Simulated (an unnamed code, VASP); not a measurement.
# Two plane-wave programs on Al3Pd

Contents of INCAR:

```
PREC = Accurate ; ENCUT = 520
EDIFF = 1E-7 ; ISMEAR = 0
SIGMA = 0.1 ; LREAL = False
LASPH = True ; NELM = 100
ALGO = Normal ; ISIF = 2
LWAVE = False ; LCHARG = False
GGA = PE ; NBANDS = 29
```

Contents of KPOINTS:

```
Automatic mesh
0
Gamma
  4 4 2
```

File POSCAR:

```
Al3Pd
1.0
    2.6375683515     -3.1783620907      0.0000000000
    2.6375683515      3.1783620907      0.0000000000
    0.0000000000      0.0000000000      7.9745001943
Al Pd
6 2
Direct
    0.0568450081      0.4265360820      0.7616516721
    0.9431549919      0.5734639180      0.2616516721
    0.5734639180      0.9431549919      0.7616516721
    0.4265360820      0.0568450081      0.2616516721
    0.5322852873      0.4677147127      0.0015579878
    0.4677147127      0.5322852873      0.5015579878
    0.1056743976      0.8943256024      0.9752982558
    0.8943256024      0.1056743976      0.4752982558
```

Input for the unnamed code:

```yaml
crystal:
  lattice:
    - [2.6375683515, -3.1783620907, 0.0]
    - [2.6375683515, 3.1783620907, 0.0]
    - [0.0, 0.0, 7.9745001943]
  atoms:
    - { symbol: Al, position: [0.0568450081, 0.426536082, 0.7616516721] }
    - { symbol: Al, position: [0.9431549919, 0.573463918, 0.2616516721] }
    - { symbol: Al, position: [0.573463918, 0.9431549919, 0.7616516721] }
    - { symbol: Al, position: [0.426536082, 0.0568450081, 0.2616516721] }
    - { symbol: Al, position: [0.5322852873, 0.4677147127, 0.0015579878] }
    - { symbol: Al, position: [0.4677147127, 0.5322852873, 0.5015579878] }
    - { symbol: Pd, position: [0.1056743976, 0.8943256024, 0.9752982558] }
    - { symbol: Pd, position: [0.8943256024, 0.1056743976, 0.4752982558] }
basis:
  ecutwfc: 420
kpoints:
  mp_grid: { grid: [4, 4, 2] }
hamiltonian:
  xc: pbe
scf:
  occupations: { method: gaussian, width: 0.1 }
  lower_state_search: "off"
output:
  forces: true
  stress: true
  eigenvalues: true
```

Change from the starting cell: the structure that the rattled cell fell into.

Alike in both runs: task single point; functional PBE; k mesh 4 × 4 × 2; occupations gaussian, width 0.1 eV; no spin polarisation.

|  | VASP | unnamed code |
| --- | --- | --- |
| version | VASP 6.6.1 | unnamed code |
| potentials or method | VASP PAW PBE potentials, release 64 (Al, Pd) | scalar-relativistic, plane waves, PAW |
| plane-wave cutoff (eV) | 520 | 420 |
| valence electrons in the cell | 38 | 54 |

|  | VASP | unnamed code | unnamed code less VASP |
| --- | --- | --- | --- |
| gap on the k mesh at the Fermi level (eV) | none | none | - |
| pressure (GPa) | -0.1 | 0.0 | +0.04 |
| traceless stress, the component that is largest in VASP (GPa) | -2.32 | -2.32 | -0.004 |
| rms of the force components (eV/Å) | 0.044 | 0.044 | +0.0001 |

Atom by atom the forces differ by 0.001 eV/Å (rms over components). A gap of «none» marks a metal or a gap that the smearing closes. VASP's potentials hold 38 valence electrons a cell and the unnamed code's 54, so a difference there can come from the potentials and not from the codes.

The k mesh is coarse, so the values compare programs but aren't converged.

Cost of the runs:

|  | unnamed code | VASP |
| --- | --- | --- |
| wall time | 4.1 s | not given |
| run on | 1 thread | 1 core |
| processor | Arm Neoverse V2 | Intel Xeon 6975P-C (Granite Rapids) |
| launch command | `dft run input.yaml --threads 1 --pin off --max-ram 2560MiB --backend cpu --events-out ev --progress --plain --runs-dir out` | `mpirun -np 1 vasp_std > vasp.out` |

Each run was timed once on a shared host, so it is rough. A run may also have computed things that aren't shown. The unnamed code was a development build.
